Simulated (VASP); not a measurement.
Here is a VASP 6.6.1 calculation.

File INCAR:

```
SYSTEM = HC17
PREC     = Accurate       ! precision mode
ENCUT    = 520            ! plane-wave cutoff, eV
EDIFF    = 1E-6           ! SCF threshold, eV
ISMEAR   = 0              ! smearing method
SIGMA    = 0.02           ! smearing width, eV
LREAL    = Auto         
LASPH    = .TRUE.         ! aspherical terms in the spheres
NELM     = 80             ! most SCF steps
ALGO     = Normal         ! electronic algorithm
ISIF     = 2              ! what is computed and relaxed
LWAVE    = .FALSE.        ! write WAVECAR
LCHARG   = .TRUE.         ! write CHGCAR
LELF     = .TRUE.         ! ELF
LVHAR    = .TRUE.       
NBANDS   = 93             ! bands
```

KPOINTS

```
Automatic mesh
0
G
  2 2 1
  0 0 0
```

File POSCAR:

```
HC17
1.0
    9.8640000000      0.0000000000      0.0000000000
   -4.9320000000      8.5424750000      0.0000000000
    0.0000000000      0.0000000000     12.0000000000
C H
34 2
Direct
   -0.0139977546     -0.0043545928      0.1231899167
    0.1658078619      0.0855386759      0.1231710833
   -0.0087179084      0.2365147103      0.0615982500
    0.1605285772      0.3211386630      0.0616047500
   -0.0077644312      0.4863020378      0.0722539167
    0.1595750791      0.5699719344      0.0722537500
   -0.0087962711      0.7383622428      0.0884469167
    0.1606058005      0.8230621688      0.0884437500
    0.2435192129     -0.0117689545      0.0986410833
    0.4077759742      0.0677674796      0.0842029167
    0.2449548856      0.2420529179      0.0729111667
    0.4105640362      0.3199366694      0.0722105000
    0.2433745236      0.4869757301      0.0672661667
    0.4101044287      0.5684343238      0.0733779167
    0.2422190898      0.7366498585      0.0784280833
    0.4088662312      0.8179512378      0.0778133333
    0.4910487076     -0.0161079781      0.0775169167
    0.6576378287      0.0677006371      0.0723177500
    0.4927196807      0.2350480394      0.0794956667
    0.6586150100      0.3175013096      0.0773794167
    0.4941726256      0.4859685279      0.0723247500
    0.6607616974      0.5687480502      0.0775240000
    0.4931959941      0.7347924343      0.0773810000
    0.6590912640      0.8182338257      0.0794987500
    0.7412476380     -0.0147220800      0.0722049167
    0.9068556025      0.0730037840      0.0728980833
    0.7417061381      0.2342344578      0.0733722500
    0.9084359448      0.3195061150      0.0672615000
    0.7429439038      0.4849891864      0.0778177500
    0.9095905997      0.5703352951      0.0784311667
    0.7440348281      0.7358960957      0.0842115000
    0.9082893304      0.8206147516      0.0986510000
    0.9968188045      1.1031765384      0.2530774167
    1.1549473152      1.1822739897      0.2531181667
    0.9082543527      1.1379004328      0.2798160833
    1.2434724065      1.3055626151      0.2798872500
```

Potentials or basis: VASP PAW LDA potentials, release 64 (C, H).

The run is started by

```sh
$ cat potpaw_LDA.64/C/POTCAR potpaw_LDA.64/H/POTCAR > POTCAR
$ mpirun -np 1 vasp_std > vasp.out
```

(1) Estimate the band gap on the k mesh.

(2) Estimate the largest force.

Results:

(1) 0.02 eV.

(2) 2.083 eV/Å.

Caveat: there is no dipole correction, which matters where the two faces differ.

Timing: the LDA single point behind this (36 atoms in its input) needed 18 min of wall time on one MPI rank of Intel Xeon Platinum 8488C (Sapphire Rapids). The host was shared with other jobs.
